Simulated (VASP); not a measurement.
# EuSb (I-4m2) in VASP: single point with LDA

Aim: the single point of EuSb with LDA.

Everything below comes from runs of VASP 6.6.1. Logs are shortened: lines on timing, memory, paths and dates and some standing lists are left out, and cuts for length are marked.

### Step 1. The cell of the first run

The structure is tetragonal, space group I-4m2 (No. 119). Conventional cell: a = 4.351 Å, b = 4.351 Å, c = 9.102 Å, α = 90.00°, β = 90.00°, γ = 90.00°. Within 4.1 Å of Eu (site symmetry -4m2) lie 4 Sb at 3.15 Å. Within 4.1 Å of Sb (site symmetry -4m2) lie 4 Eu at 3.15 Å.

### Step 2. Single point, LDA, collinear spin, antiferromagnetic start

File INCAR:

```
PREC = Accurate ; ENCUT = 520
EDIFF = 1E-6 ; ISMEAR = 0
SIGMA = 0.05 ; LREAL = F
LASPH = T ; NELM = 150
ALGO = Normal ; ISIF = 2
LWAVE = F ; LCHARG = F
ISPIN = 2 ; MAGMOM = 6 -6 0 0
LORBIT = 11 ; LMAXMIX = 6
GGA = CA ; NBANDS = 34
```

File KPOINTS:

```
Automatic mesh
0
Gamma
  8 8 4
```

File POSCAR:

```
EuSb
1.0
    0.0000000000      3.0762948044      3.0762948044
    9.1024781354      3.0762948044      3.0762948044
    9.1024781354      6.1525896088      0.0000000000
Eu Sb
2 2
Direct
    0.0000000000      0.0000000000      0.0000000000
    0.0000000000      0.0000000000      0.5000000000
    0.2500000000      0.2500000000      0.0000000000
    0.2500000000      0.2500000000      0.5000000000
```

Potentials or basis: VASP PAW PBE potentials, release 64 (Eu, Sb).

On the command line:

```
$ cat potpaw_PBE.64/Eu/POTCAR potpaw_PBE.64/Sb/POTCAR > POTCAR
$ mpirun -np 1 vasp_std > vasp.out
```

OUTCAR:

```text
PREC = Accurate
   ENCUT = 520
   EDIFF = 1E-6
   ISMEAR = 0
   LREAL = F
   LASPH = T
   NELM = 150
   ISIF = 2
   ISPIN = 2
   LORBIT = 11
   GGA = CA

 ion  position               nearest neighbor table
   1  0.000  0.000  0.000-   3 3.15   4 3.15   3 3.15   4 3.15
   2  0.000  0.000  0.500-   4 3.15   3 3.15   4 3.15   3 3.15
   3  0.250  0.250  0.000-   1 3.15   1 3.15   2 3.15   2 3.15
   4  0.250  0.250  0.500-   2 3.15   1 3.15   2 3.15   1 3.15

  LATTYP: Found a simple tetragonal cell.
 ALAT       =     4.3505378342
 C/A-ratio  =     2.0922650215

  Lattice vectors:

 A1 = (   0.0000000000,  -3.0762948044,   3.0762948044)
 A2 = (   0.0000000000,  -3.0762948044,  -3.0762948044)
 A3 = (   9.1024781354,   0.0000000000,   0.0000000000)

Analysis of symmetry for initial positions (statically):
=====================================================================
 Subroutine PRICEL returns following result:

  LATTYP: Found a body centered tetragonal cell.
 ALAT       =     4.3505378342
 C/A-ratio  =     2.0922650215

  Lattice vectors:

 A1 = (   4.5512390677,   0.0000000000,   3.0762948044)
 A2 = (   4.5512390677,   0.0000000000,  -3.0762948044)
 A3 = (  -4.5512390677,   3.0762948044,   0.0000000000)

   2 primitive cells build up your supercell.

 Routine SETGRP: Setting up the symmetry group for a
 simple tetragonal supercell.

 Subroutine GETGRP returns: Found  8 space group operations
 (whereof  8 operations were pure point group operations)
 out of a pool of 16 trial point group operations.

The static configuration has the point symmetry D_2d.

Analysis of symmetry for dynamics (positions and initial velocities):
=====================================================================
 Subroutine PRICEL returns following result:

  LATTYP: Found a body centered tetragonal cell.
 ALAT       =     4.3505378342
 C/A-ratio  =     2.0922650215

  Lattice vectors:

 A1 = (   4.5512390677,   0.0000000000,   3.0762948044)
 A2 = (   4.5512390677,   0.0000000000,  -3.0762948044)
 A3 = (  -4.5512390677,   3.0762948044,   0.0000000000)

   2 primitive cells build up your supercell.

 Routine SETGRP: Setting up the symmetry group for a
 simple tetragonal supercell.

 Subroutine GETGRP returns: Found  8 space group operations
 (whereof  8 operations were pure point group operations)
 out of a pool of 16 trial point group operations.

The dynamic configuration has the point symmetry D_2d.

Analysis of structural, dynamic, and magnetic symmetry:
=====================================================================
 Subroutine PRICEL returns following result:

  LATTYP: Found a body centered tetragonal cell.
 ALAT       =     4.3505378342
 C/A-ratio  =     2.0922650215

  Lattice vectors:

 A1 = (   4.5512390677,   0.0000000000,   3.0762948044)
 A2 = (   4.5512390677,   0.0000000000,  -3.0762948044)
 A3 = (  -4.5512390677,   3.0762948044,   0.0000000000)

   2 primitive cells build up your supercell.

 Routine SETGRP: Setting up the symmetry group for a
 simple tetragonal supercell.

 Subroutine GETGRP returns: Found  8 space group operations
 (whereof  8 operations were pure point group operations)
 out of a pool of 16 trial point group operations.

The overall configuration has the point symmetry D_2d.

 Subroutine INISYM returns: Found  8 space group operations
 (whereof  8 operations are pure point group operations),
 and found     2 'primitive' translations

----------------------------------------------------------------------------------------

                                     Primitive cell

  volume of cell :      86.1421

  direct lattice vectors                    reciprocal lattice vectors
     4.551239068  0.000000000  3.076294804     0.109860192  0.162533187  0.162533187
     4.551239068  0.000000000 -3.076294804     0.109860192  0.162533187 -0.162533187
    -4.551239068  3.076294804  0.000000000     0.000000000  0.325066375  0.000000000

  length of vectors
     5.493393011  5.493393011  5.493393011     0.254761331  0.254761331  0.325066375

  position of ions in fractional coordinates (direct lattice)
     0.000000000  0.000000000  0.000000000
     0.750000000  0.250000000  0.500000000

  ion indices of the primitive-cell ions
   primitive index   ion index
                 1           1
                 2           3

----------------------------------------------------------------------------------------

 KPOINTS: Automatic mesh

Automatic generation of k-mesh.
 Grid dimensions read from file:
 generate k-points for:    8    8    4

 Generating k-lattice:

  Cartesian coordinates                     Fractional coordinates (reciprocal lattice)
    -0.013732524  0.020316648  0.020316648     0.125000000  0.000000000  0.000000000
     0.013732524 -0.020316648  0.020316648     0.000000000  0.125000000  0.000000000
     0.000000000  0.040633297 -0.040633297     0.000000000  0.000000000  0.250000000

  Length of vectors
     0.031845166  0.031845166  0.057464159

  Shift w.r.t. Gamma in fractional coordinates (k-lattice)
     0.000000000  0.000000000  0.000000000

 Subroutine IBZKPT returns following result:
 ===========================================

 Found     39 irreducible k-points:

 Following reciprocal coordinates:
            Coordinates               Weight
  0.000000  0.000000  0.000000      1.000000
  0.125000  0.000000  0.000000      8.000000
  0.250000  0.000000  0.000000      8.000000
  0.375000  0.000000  0.000000      8.000000
  0.500000  0.000000  0.000000      2.000000
  0.125000  0.125000  0.000000      4.000000
[... 16 lines left out ...]
  0.250000  0.000000  0.250000      8.000000
  0.500000  0.000000  0.250000      4.000000
 [... further k-points ...]
   k-points           NKPTS =     39   k-points in BZ     NKDIM =     39   number of bands    NBANDS=     34
   number of dos      NEDOS =    301   number of ions     NIONS =      4
   total plane-waves  NPLWV = 215040
   dimension x,y,z NGX =    32 NGY =   80 NGZ =   84
   dimension x,y,z NGXF=    64 NGYF=  160 NGZF=  168
   ions per type =               2   2
   NGX,Y,Z   is equivalent  to a cutoff of  12.23, 13.18, 12.71 a.u.
   NGXF,Y,Z  is equivalent  to a cutoff of  24.46, 26.37, 25.42 a.u.
 SYSTEM =  unknown system
   PREC   = accura    normal or accurate (medium, high low for compatibility)
   ISTART =      0    job   : 0-new  1-cont  2-samecut
   ICHARG =      2    charge: 1-file 2-atom 10-const
   ISPIN  =      2    spin polarized calculation?
   LNONCOLLINEAR =      F non collinear calculations
   LSORBIT =      F    spin-orbit coupling
   LASPH  =      T    aspherical Exc in radial PAW
   ENCUT  =  520.0 eV  38.22 Ry    6.18 a.u.   8.09 18.76 20.43*2*pi/ulx,y,z
   NELM   =    150;   NELMIN=  2; NELMDL= -5     # of ELM steps
   EDIFF  = 0.1E-05   stopping-criterion for ELM
   LREAL  =      F    real-space projection
   EDIFFG = 0.1E-04   stopping-criterion for IOM
   NSW    =      0    number of steps for IOM
   IBRION =     -1    ionic relax: 0-MD 1-quasi-New 2-CG
   NFREE  =      0    steps in history (QN), initial steepest desc. (CG)
   ISIF   =      2    stress and relaxation
   ISYM   =      2    0-nonsym 1-usesym 2-fastsym
   POTIM  = 0.5000    time-step for ionic-motion
   TEBEG  =    0.0;   TEEND  =   0.0 temperature during run
   PSTRESS=    0.0 pullay stress
   NELECT =      44.0000    total number of electrons
   NUPDOWN=      -1.0000    fix difference up-down
   EMIN   =  10.00;   EMAX   =-10.00  energy-range for DOS
   EFERMI =   0.00;   METHOD = LEGACY
   ISMEAR =     0;   SIGMA  =   0.05  broadening in eV -4-tet -1-fermi 0-gaus
   EFERMI_NEDOS =   21; number of points for ismear=-14 and -15
   IALGO  =     38    algorithm
   IMIX   =      4    mixing-type and parameters
     AMIX     =   0.40;   BMIX     =  1.00
     AMIX_MAG =   1.60;   BMIX_MAG =  1.00
  volume/ion in A,a.u.               =      43.07       290.66
  Fermi-wavevector in a.u.,A,eV,Ry     =   1.038669  1.962800 14.678421  1.078833
  Thomas-Fermi vector in A             =   2.173164
   LORBIT       =     11    0 simple, 1 ext, 2 COOP (PROOUT), +10 PAW based schemes
   GGA     = CA    functional components
   LHFCALC =     F    Hartree Fock is set to
   AEXX    =    0.0000 exact exchange contribution
   IVDW    =     0    specifies the selected vdW correction
   LEPSILON=     F    determine dielectric tensor
   LRPA    =     F    only Hartree local field effects (RPA)
 spin polarized calculation
 Gauss-broadening in eV      SIGMA  =   0.05
  energy-cutoff  :      520.00
  volume of cell :      172.28
 maximum number of plane-waves:      4720
   NGX = 17   NGY = 37   NGZ = 41

 number of electron      44.0000000 magnetization       0.0000000

 number of electron      44.0000000 magnetization      -0.0000000

 Free energy of the ion-electron system (eV)
  ---------------------------------------------------
  ext. energy  EPLUGINS =         0.00000000
  ---------------------------------------------------
  free energy    TOTEN  =       -33.80780028 eV

  energy without entropy =      -33.79937039  energy(sigma->0) =      -33.80358534

 E-fermi :   1.9862     XC(G=0):  -8.4439

 val. band max:        1.9849079590   @ k =  -0.1250   0.3750   0.2500
 cond. band min:       1.9933397196   @ k =  -0.3750   0.1250   0.0000
 fundamental gap:      0.0084317606
 Fermi energy:         1.9861648245

 spin component 1

 k-point     1 :       0.0000    0.0000    0.0000
  band No.  band energies     occupation
      1     -39.1255      1.00000
      2     -36.3462      1.00000
      3     -18.0413      1.00000
      4     -17.9861      1.00000
      5     -17.9861      1.00000
      6     -16.0119      1.00000
[... 26 lines left out ...]
     33       6.0096      0.00000
     34       6.0145      0.00000

 k-point     2 :       0.1250    0.0000    0.0000
  band No.  band energies     occupation
      1     -39.1251      1.00000
      2     -36.3457      1.00000
      3     -18.0393      1.00000
      4     -17.9990      1.00000
      5     -17.9852      1.00000
      6     -16.0089      1.00000
[... 26 lines left out ...]
     33       5.9963      0.00000
     34       6.0084      0.00000
[... 775 lines left out ...]
     33       6.0012      0.00000
     34       6.0566      0.00000

 k-point    24 :       0.5000    0.0000    0.2500
  band No.  band energies     occupation
      1     -39.1217      1.00000
      2     -36.3410      1.00000
      3     -18.0723      1.00000
      4     -18.0276      1.00000
      5     -18.0134      1.00000
      6     -16.0190      1.00000
[... 26 lines left out ...]
     33       6.0266      0.00000
     34       6.0756      0.00000

 [... further k-points ...]

 spin component 2

 k-point     1 :       0.0000    0.0000    0.0000
  band No.  band energies     occupation
      1     -39.1255      1.00000
      2     -36.3462      1.00000
      3     -18.0413      1.00000
      4     -17.9861      1.00000
      5     -17.9861      1.00000
      6     -16.0119      1.00000
[... 26 lines left out ...]
     33       6.0117      0.00000
     34       6.0628      0.00000

 k-point     2 :       0.1250    0.0000    0.0000
  band No.  band energies     occupation
      1     -39.1251      1.00000
      2     -36.3457      1.00000
      3     -18.0393      1.00000
      4     -17.9990      1.00000
      5     -17.9852      1.00000
      6     -16.0089      1.00000
[... 26 lines left out ...]
     33       5.9945      0.00000
     34       6.0082      0.00000
[... 775 lines left out ...]
     33       6.0020      0.00000
     34       6.0511      0.00000

 k-point    24 :       0.5000    0.0000    0.2500
  band No.  band energies     occupation
      1     -39.1217      1.00000
      2     -36.3410      1.00000
      3     -18.0723      1.00000
      4     -18.0276      1.00000
      5     -18.0134      1.00000
      6     -16.0190      1.00000
[... 26 lines left out ...]
     33       6.0191      0.00000
     34       6.0450      0.00000

 [... further k-points ...]

------------------------ aborting loop because EDIFF is reached ----------------------------------------

  FORCE on cell =-STRESS in cart. coord.  units (eV):
  Direction    XX          YY          ZZ          XY          YZ          ZX
  --------------------------------------------------------------------------------------
  -------------------------------------------------------------------------------------
  Total       -3.1653598     -2.1786778     -2.1786778      0.0000000      0.0000000      0.0000000
  in kB      -29.4366325    -20.2608682    -20.2608682      0.0000000      0.0000000      0.0000000
  external PRESSURE =     -23.3194563 kB  Pullay stress =       0.0000000 kB

 VOLUME and BASIS-vectors are now :
 -----------------------------------------------------------------------------
  energy-cutoff  :      520.00
  volume of cell :      172.28
      direct lattice vectors                 reciprocal lattice vectors
     0.000000000  3.076294804  3.076294804    -0.109860192  0.162533187  0.162533187
     9.102478135  3.076294804  3.076294804     0.109860192 -0.162533187  0.162533187
     9.102478135  6.152589609  0.000000000     0.000000000  0.162533187 -0.162533187

 POSITION                                       TOTAL-FORCE (eV/Angst)
 -----------------------------------------------------------------------------------
      0.00000      0.00000      0.00000        -0.000000     -0.000000     -0.000000
      4.55124      3.07629      0.00000        -0.000000     -0.000000     -0.000000
      2.27562      1.53815      1.53815         0.000000      0.000000      0.000000
      6.82686      4.61444      1.53815         0.000000      0.000000      0.000000
 -----------------------------------------------------------------------------------
    total drift:                               -0.000001     -0.000000     -0.000001

  FREE ENERGIE OF THE ION-ELECTRON SYSTEM (eV)
  ---------------------------------------------------
  free  energy   TOTEN  =       -33.8078002834 eV

  energy  without entropy=      -33.7993703914  energy(sigma->0) =      -33.80358534

 total charge

# of ion       s       p       d       f       tot
--------------------------------------------------
    1        2.047   5.678   0.330   6.597  14.652
    2        2.047   5.678   0.330   6.597  14.652
    3        1.165   1.327   0.006   0.000   2.498
    4        1.165   1.327   0.006   0.000   2.498
--------------------------------------------------
tot          6.426  14.011   0.671  13.194  34.301

 magnetization (x)

# of ion       s       p       d       f       tot
--------------------------------------------------
    1       -0.002  -0.084   0.080   6.574   6.567
    2        0.002   0.084  -0.080  -6.574  -6.567
    3        0.000   0.000   0.000   0.000   0.000
    4        0.000   0.000   0.000   0.000   0.000
--------------------------------------------------
tot          0.000   0.000   0.000  -0.000  -0.000
```

Wall time 43 min (1 thread of Intel Xeon 8259CL, shared host); peak memory 0.68 GiB.

Results:

```yaml
Free_energy: -33.8078 eV
Pressure: -2.3 GPa
Band_gap_on_the_k_mesh: zero (filled and empty bands overlap)
Net_moment: 0.00 μB per cell
Site_moments: Eu +6.57, -6.57; Sb +0.00 μB
Valence_electrons_inside_the_program's_atomic_spheres: Eu 14.65; Sb 2.50
```

Caveat: the antiferromagnetic order is the one typed at the start, and another may lie lower; the PAW data sets were made with another functional, which shifts forces and pressure a little; spin-orbit coupling is left out, which moves the levels of the heavy elements; semilocal functionals describe open f shells poorly, which spoils levels, moments and volumes.
